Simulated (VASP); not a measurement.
Wanted: the native input for a VASP 6.6.1 run.

```
Task                   : single point
Functional             : PBE
Potentials or basis    : VASP PAW PBE potentials, release 64 (H, Si, F)
Cutoff                 : 520 eV
k mesh                 : 2 × 2 × 1
Occupations            : fermi-dirac, width 0.05 eV
Spin                   : no spin polarisation
Dipole correction      : no
Further INCAR settings : ALGO = Normal; EDIFF = 1e-06; NBANDS = 58; NELMDL = -8
```

The structure of Si8H2F lies in POSCAR:

```
Si8H2F
1.0
    7.6791800000      0.0000000000      0.0000000000
    3.8395900000      6.6503650000      0.0000000000
    0.0000000000      0.0000000000     18.4187650000
H Si F
4 16 2
Direct
    0.1666668792      0.1666675438      0.0542924566
    0.6666681814      0.1666675438      0.0542924566
    0.1666662146      0.6666701752      0.0542924566
    0.6666675168      0.6666701752      0.0542924566
    0.1666668792      0.1666675438      0.1357311416
    0.6666681814      0.1666675438      0.1357311416
    0.1666662146      0.6666701752      0.1357311416
    0.6666675168      0.6666701752      0.1357311416
   -0.1644668317      0.2996076155      0.1786601870
    0.3370312976      0.3421917444      0.1803703994
   -0.1593145829      0.8195941125      0.1828027015
    0.3567926274      0.8157446997      0.1786276116
    0.0316942036      0.1418418388      0.2994066106
    0.5216255690      0.1316920199      0.2965182519
   -0.0267104221      0.7211483881      0.3065786441
    0.4848952779      0.6762185233      0.3013177051
    0.1752858528     -0.1670885733      0.3746179508
    0.6857881711     -0.2025452738      0.3689661060
    0.1689770313      0.3542813064      0.2926906337
    0.6851119004      0.3149300828      0.2921911431
    0.5834332640     -0.0069770607      0.4295944924
    0.7279894414     -0.3643258678      0.4403715450
```

The input as run:

INCAR

```
PREC = Accurate
ENCUT = 520
EDIFF = 1E-6
ISMEAR = -1
SIGMA = 0.05
LREAL = False
LASPH = True
NELM = 120
ALGO = Normal
ISIF = 2
LWAVE = False
LCHARG = True
GGA = PE
LELF = True
LVHAR = True
NBANDS = 58
GGA_COMPAT = False
NELMDL = -8
```

KPOINTS

```
regular mesh
0
Gamma
  2 2 1
```

Potentials or basis: VASP PAW PBE potentials, release 64 (H, Si, F).

Run with:

```sh
$ cat potpaw_PBE.64/H/POTCAR potpaw_PBE.64/Si/POTCAR potpaw_PBE.64/F/POTCAR > POTCAR
$ mpirun -np 1 vasp_std > vasp.out
```

It gave:

- Largest force: 2.909 eV/Å
- Band gap on the k mesh: 0.14 eV

Caveat: the k points lie up to 0.47 Å⁻¹ apart; the atoms stand as in a frame of molecular dynamics; there is no dipole correction, which matters where the two faces differ.

Run time: 14 min on 1 thread of Intel Xeon 8259CL, with other jobs on the host, peak memory 1 GiB.
